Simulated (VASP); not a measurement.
Here is a VASP 6.6.1 calculation.

INCAR

```
SYSTEM = Ti34P
PREC     = Accurate       ! precision mode
ENCUT    = 450            ! plane-wave cutoff, eV
EDIFF    = 1E-7           ! SCF threshold, eV
ISMEAR   = 1              ! smearing method
SIGMA    = 0.1            ! smearing width, eV
LREAL    = Auto         
LASPH    = .True.         ! aspherical terms in the spheres
NELM     = 120            ! most SCF steps
ALGO     = Normal         ! electronic algorithm
ISIF     = 2              ! what is computed and relaxed
LWAVE    = .False.        ! write WAVECAR
LCHARG   = .False.        ! write CHGCAR
GGA      = PE             ! functional
IBRION   = 2              ! ionic algorithm
NSW      = 90             ! ionic steps
EDIFFG   = -0.02          ! ionic threshold
GGA_COMPAT= .False.      
NELMIN   = 4
```

File KPOINTS:

```
Automatic mesh
0
Gamma
  1 1 1
  0 0 0
```

The input POSCAR:

```
Ti34P
1.0
    8.8180724700      0.0000000900      0.0000000000
   -4.4090363100      7.6366747300      0.0000000000
    0.0000000000      0.0000000000      9.2970418700
Ti P
34 1
Direct
    0.1111111100      0.2222222200      0.1250000000
    0.2222222200      0.1111111100      0.3750000000
    0.1111111100      0.2222222200      0.6250000000
    0.2222222200      0.1111111100      0.8750000000
    0.1111111100      0.5555555600      0.1250000000
    0.1111111100      0.5555555600      0.6250000000
    0.2222222200      0.4444444400      0.8750000000
    0.1111111100      0.8888888900      0.1250000000
    0.2222222200      0.7777777800      0.3750000000
    0.1111111100      0.8888888900      0.6250000000
    0.2222222200      0.7777777800      0.8750000000
    0.4444444400      0.2222222200      0.1250000000
    0.5555555600      0.1111111100      0.3750000000
    0.4444444400      0.2222222200      0.6250000000
    0.5555555600      0.1111111100      0.8750000000
    0.4444444400      0.5555555600      0.1250000000
    0.5555555600      0.4444444400      0.3750000000
    0.5555555600      0.4444444400      0.8750000000
    0.4444444400      0.8888888900      0.1250000000
    0.5555555600      0.7777777800      0.3750000000
    0.4444444400      0.8888888900      0.6250000000
    0.5555555600      0.7777777800      0.8750000000
    0.7777777800      0.2222222200      0.1250000000
    0.8888888900      0.1111111100      0.3750000000
    0.7777777800      0.2222222200      0.6250000000
    0.8888888900      0.1111111100      0.8750000000
    0.7777777800      0.5555555600      0.1250000000
    0.8888888900      0.4444444400      0.3750000000
    0.7777777800      0.5555555600      0.6250000000
    0.8888888900      0.4444444400      0.8750000000
    0.7777777800      0.8888888900      0.1250000000
    0.8888888900      0.7777777800      0.3750000000
    0.7777777800      0.8888888900      0.6250000000
    0.8888888900      0.7777777800      0.8750000000
    0.2222222200      0.4444444400      0.3750000000
```

Potentials or basis: VASP PAW PBE potentials, release 64 (Ti_sv, P).

Command:

```console
$ cat potpaw_PBE.64/Ti_sv/POTCAR potpaw_PBE.64/P/POTCAR > POTCAR
$ mpirun -np 1 vasp_gam > vasp.out
```

(1) Estimate the energy gained by relaxing.

(2) Estimate the band gap on the k mesh.

Answers

(1) 15.9 meV/atom.

(2) zero (an odd number of electrons rules out a gap without spin polarisation).

Caveat: the k points lie up to 0.82 Å⁻¹ apart, too coarse for converged energies and pressures of a metal.

Timing: the PBE relaxation behind this (35 atoms in its input) took 47 min (wall time) on one MPI rank of Intel Xeon Platinum 8375C (Ice Lake). The host was shared, so the time is rough.
